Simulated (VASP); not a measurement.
# Mo3H (P6_322) in VASP: a series of runs, part 2 of 2

VASP 6.6.1.

## 3. Single point, PBE, collinear spin

INCAR

```
PREC     = Accurate       # precision mode
ENCUT    = 520            # plane-wave cutoff, eV
EDIFF    = 1E-6           # SCF threshold, eV
ISMEAR   = 0              # smearing method
SIGMA    = 0.1            # smearing width, eV
LREAL    = False          # projectors in reciprocal space
LASPH    = True           # aspherical terms in the spheres
NELM     = 150            # most SCF steps
ALGO     = Normal         # electronic algorithm
ISIF     = 2              # what is computed and relaxed
LWAVE    = False          # write WAVECAR
LCHARG   = False          # write CHGCAR
ISPIN    = 2              # spin polarisation
MAGMOM   = 0 0 1 1 1 1 1 1 # initial moments
LORBIT   = 11             # projections on sites
LMAXMIX  = 4              # l up to which the mixer works
GGA      = PE             # functional
NBANDS   = 57             # bands
```

KPOINTS

```
regular mesh
0
Gamma
  6 6 4
```

POSCAR

```
Mo3H
1.0
    4.9711000519      0.0000000000      0.0000000000
   -2.4855500260      4.3050989297      0.0000000000
    0.0000000000      0.0000000000      4.7210494286
H Mo
2 6
Direct
    0.3333333333      0.6666666667      0.2500000000
    0.6666666667      0.3333333333      0.7500000000
    0.6922973927      0.6922973927      0.0000000000
    0.6922973927      0.0000000000      0.5000000000
    0.0000000000      0.6922973927      0.5000000000
    0.3077026073      0.3077026073      0.5000000000
    0.3077026073      0.0000000000      0.0000000000
    0.0000000000      0.3077026073      0.0000000000
```

Potentials or basis: VASP PAW PBE potentials, release 64 (H, Mo_sv).

Run with:

```bash
$ cat potpaw_PBE.64/H/POTCAR potpaw_PBE.64/Mo_sv/POTCAR > POTCAR
$ mpirun -np 1 vasp_std > vasp.out
```

OUTCAR:

```text
PREC = Accurate
   ENCUT = 520
   EDIFF = 1E-6
   ISMEAR = 0
   LREAL = False
   LASPH = True
   NELM = 150
   ISIF = 2
   ISPIN = 2
   LORBIT = 11
   GGA = PE

 ion  position               nearest neighbor table
   1  0.333  0.667  0.250-   5 2.09   7 2.09   4 2.09   8 2.09   3 2.09   6 2.09
   2  0.667  0.333  0.750-   8 2.09   4 2.09   7 2.09   5 2.09   6 2.09   3 2.09
   3  0.692  0.692  0.000-   1 2.09   2 2.09   7 2.65   8 2.65   5 2.81   5 2.81   4 2.81   4 2.81
                             8 2.99   7 2.99   7 2.99   8 2.99   6 3.04   6 3.04
   4  0.692  0.000  0.500-   2 2.09   1 2.09   6 2.65   5 2.65   8 2.81   8 2.81   3 2.81   3 2.81
                             5 2.99   6 2.99   5 2.99   6 2.99   7 3.04   7 3.04
   5  0.000  0.692  0.500-   1 2.09   2 2.09   6 2.65   4 2.65   7 2.81   7 2.81   3 2.81   3 2.81
                             6 2.99   4 2.99   4 2.99   6 2.99   8 3.04   8 3.04
   6  0.308  0.308  0.500-   2 2.09   1 2.09   4 2.65   5 2.65   8 2.81   8 2.81   7 2.81   7 2.81
                             5 2.99   4 2.99   4 2.99   5 2.99   3 3.04   3 3.04
   7  0.308  0.000  0.000-   1 2.09   2 2.09   3 2.65   8 2.65   5 2.81   5 2.81   6 2.81   6 2.81
                             8 2.99   3 2.99   8 2.99   3 2.99   4 3.04   4 3.04
   8  0.000  0.308  0.000-   2 2.09   1 2.09   3 2.65   7 2.65   4 2.81   4 2.81   6 2.81   6 2.81
                             3 2.99   7 2.99   7 2.99   3 2.99   5 3.04   5 3.04

  LATTYP: Found a hexagonal cell.
 ALAT       =     4.9711000519
 C/A-ratio  =     0.9496991369

  Lattice vectors:

 A1 = (   4.9711000519,   0.0000000000,   0.0000000000)
 A2 = (  -2.4855500260,   4.3050989297,   0.0000000000)
 A3 = (   0.0000000000,   0.0000000000,   4.7210494286)

Analysis of symmetry for initial positions (statically):
=====================================================================
 Subroutine PRICEL returns:
 Original cell was already a primitive cell.

 Routine SETGRP: Setting up the symmetry group for a
 hexagonal supercell.

 Subroutine GETGRP returns: Found 12 space group operations
 (whereof  6 operations were pure point group operations)
 out of a pool of 24 trial point group operations.

[... 1422 lines left out ...]
      1     -49.3092      1.00000
      2     -49.1149      1.00000
      3     -49.0587      1.00000
      4     -49.0587      1.00000
      5     -49.0108      1.00000
      6     -49.0108      1.00000
[... 1207 lines left out ...]
     54      14.4228      0.00000
     55      14.8751      0.00000
 [bands above 55 left out]

------------------------ aborting loop because EDIFF is reached ----------------------------------------

  FORCE on cell =-STRESS in cart. coord.  units (eV):
  Direction    XX          YY          ZZ          XY          YZ          ZX
  --------------------------------------------------------------------------------------
  -------------------------------------------------------------------------------------
  Total       -0.2518435     -0.2518435      0.6146299      0.0000000      0.0000000      0.0000000
  in kB       -3.9936242     -3.9936242      9.7465308      0.0000000      0.0000000      0.0000000
  external PRESSURE =       0.5864275 kB  Pullay stress =       0.0000000 kB

 VOLUME and BASIS-vectors are now :
 -----------------------------------------------------------------------------
  energy-cutoff  :      520.00
  volume of cell :      101.04
      direct lattice vectors                 reciprocal lattice vectors
     4.971100052  0.000000000  0.000000000     0.201162718  0.116141350  0.000000000
    -2.485550026  4.305098930  0.000000000     0.000000000  0.232282699  0.000000000
     0.000000000  0.000000000  4.721049429     0.000000000  0.000000000  0.211817312

 POSITION                                       TOTAL-FORCE (eV/Angst)
 -----------------------------------------------------------------------------------
     -0.00000      2.87007      1.18026        -0.000000      0.000000     -0.000000
      2.48555      1.43503      3.54079         0.000000      0.000000     -0.000000
      1.72074      2.98041      0.00000        -0.001628     -0.002820      0.000000
      3.44148      0.00000      2.36052        -0.003256     -0.000000      0.000000
     -1.72074      2.98041      2.36052         0.001628     -0.002820     -0.000000
      0.76481      1.32469      2.36052         0.001628      0.002820     -0.000000
      1.52962      0.00000      0.00000         0.003256      0.000000     -0.000000
     -0.76481      1.32469      0.00000        -0.001628      0.002820     -0.000000
 -----------------------------------------------------------------------------------
    total drift:                                0.000000     -0.000000     -0.000000

  FREE ENERGIE OF THE ION-ELECTRON SYSTEM (eV)
  ---------------------------------------------------
  free  energy   TOTEN  =       -70.3947500773 eV

  energy  without entropy=      -70.3634656518  energy(sigma->0) =      -70.37910786

 total charge

# of ion       s       p       d       tot
------------------------------------------
    1        0.515   0.033   0.000   0.547
    2        0.515   0.033   0.000   0.547
    3        2.356   6.180   3.949  12.485
    4        2.356   6.180   3.949  12.485
    5        2.356   6.180   3.949  12.485
    6        2.356   6.180   3.949  12.485
    7        2.356   6.180   3.949  12.485
    8        2.356   6.180   3.949  12.485
--------------------------------------------------
tot         15.166  37.147  23.693  76.005

 magnetization (x)

# of ion       s       p       d       tot
------------------------------------------
    1       -0.000   0.000   0.000  -0.000
    2       -0.000   0.000   0.000  -0.000
    3        0.000   0.000   0.000   0.000
    4        0.000   0.000   0.000   0.000
    5        0.000   0.000   0.000   0.000
    6        0.000   0.000   0.000   0.000
    7        0.000   0.000   0.000   0.000
    8        0.000   0.000   0.000   0.000
--------------------------------------------------
tot         -0.000   0.000   0.000   0.000
```

OSZICAR:

```text
N       E                     dE             d eps       ncg     rms          rms(c)
DAV:   1     0.109131731236E+04    0.10913E+04   -0.53022E+04  4788   0.159E+03
DAV:   2    -0.350480208623E+02   -0.11264E+04   -0.10957E+04  5186   0.518E+02
DAV:   3    -0.733610730237E+02   -0.38313E+02   -0.36844E+02  5916   0.934E+01
DAV:   4    -0.740365327973E+02   -0.67546E+00   -0.66904E+00  5501   0.105E+01
DAV:   5    -0.740470542284E+02   -0.10521E-01   -0.10507E-01  5508   0.125E+00    0.370E+01
DAV:   6    -0.707121170665E+02    0.33349E+01   -0.98627E+00  5041   0.152E+01    0.110E+01
DAV:   7    -0.704036657828E+02    0.30845E+00   -0.18921E+00  5726   0.574E+00    0.720E+00
DAV:   8    -0.704063372589E+02   -0.26715E-02   -0.44670E-02  5429   0.106E+00    0.155E+00
DAV:   9    -0.703946754806E+02    0.11662E-01   -0.16099E-02  5336   0.727E-01    0.803E-01
DAV:  10    -0.703946224854E+02    0.52995E-04   -0.51065E-03  5078   0.462E-01    0.176E-01
DAV:  11    -0.703947326282E+02   -0.11014E-03   -0.19609E-04  5586   0.781E-02    0.780E-02
DAV:  12    -0.703947493277E+02   -0.16700E-04   -0.17699E-05  5301   0.264E-02    0.339E-02
DAV:  13    -0.703947500773E+02   -0.74965E-06   -0.46642E-06  4153   0.140E-02
   1 F= -.70394750E+02 E0= -.70379108E+02  d E =-.312844E-01  mag=     0.0004
```

Run time: 5.5 min. Hardware: 1 thread of Intel Xeon 8259CL, shared host; peak memory 0.37 GiB.

What came out:

| Quantity | Value |
| --- | --- |
| Free energy | -70.3948 eV |
| Pressure | 0.1 GPa |
| Largest force | 0.003 eV/Å |
| Band gap on the k mesh | zero (filled and empty bands overlap) |
| Net moment | 0.00 μB per cell |
| Valence electrons inside the program's atomic spheres | H 0.55; Mo 12.48 |

Forces in eV/Å, atoms in the order of the input:
```
H    0.000  0.000  0.000
H    0.000  0.000  0.000
Mo  -0.002 -0.003  0.000
Mo  -0.003  0.000  0.000
Mo   0.002 -0.003  0.000
Mo   0.002  0.003  0.000
Mo   0.003  0.000  0.000
Mo  -0.002  0.003  0.000
```
